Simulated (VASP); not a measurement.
Here is a VASP 6.6.1 calculation.

INCAR

```
SYSTEM = Mn
PREC     = Accurate       ! precision mode
ENCUT    = 520            ! plane-wave cutoff, eV
EDIFF    = 1E-6           ! SCF threshold, eV
ISMEAR   = -1             ! smearing method
SIGMA    = 0.1            ! smearing width, eV
LREAL    = .False.        ! projectors in reciprocal space
LASPH    = .True.         ! aspherical terms in the spheres
NELM     = 100            ! most SCF steps
ALGO     = Normal         ! electronic algorithm
ISIF     = 2              ! what is computed and relaxed
LWAVE    = .False.        ! write WAVECAR
LCHARG   = .False.        ! write CHGCAR
GGA      = RP             ! functional
NBANDS   = 12             ! bands
```

Contents of KPOINTS:

```
Automatic mesh
0
Gamma
  13 13 13
  0 0 0
```

The input POSCAR:

```
Mn
1.0
    2.3024792817      0.0000000000      0.0000000000
    0.0000000000      2.3024792817      0.0000000000
    0.0000000000      0.0000000000      2.3024792817
Mn
1
Direct
    0.0000000000      0.0000000000      0.0000000000
```

Potentials or basis: VASP PAW PBE potentials, release 64 (Mn_pv).

Launch:

```console
$ cat potpaw_PBE.64/Mn_pv/POTCAR > POTCAR
$ mpirun -np 1 vasp_std > vasp.out
```

**Question.** What does it give for the pressure?

**Answer.** 0.2 GPa.

Caveat: the PAW data sets were made with another functional, which shifts forces and pressure a little; the run has no spin polarisation. Spin polarisation is off, so any magnetic state and its effect on volume and gap are missing.

Timing: the RPBE single point behind this took 11 s of wall time on one MPI rank of Intel Xeon Platinum 8259CL (Skylake/Cascade Lake). The host was shared with other jobs, which can slow a run.
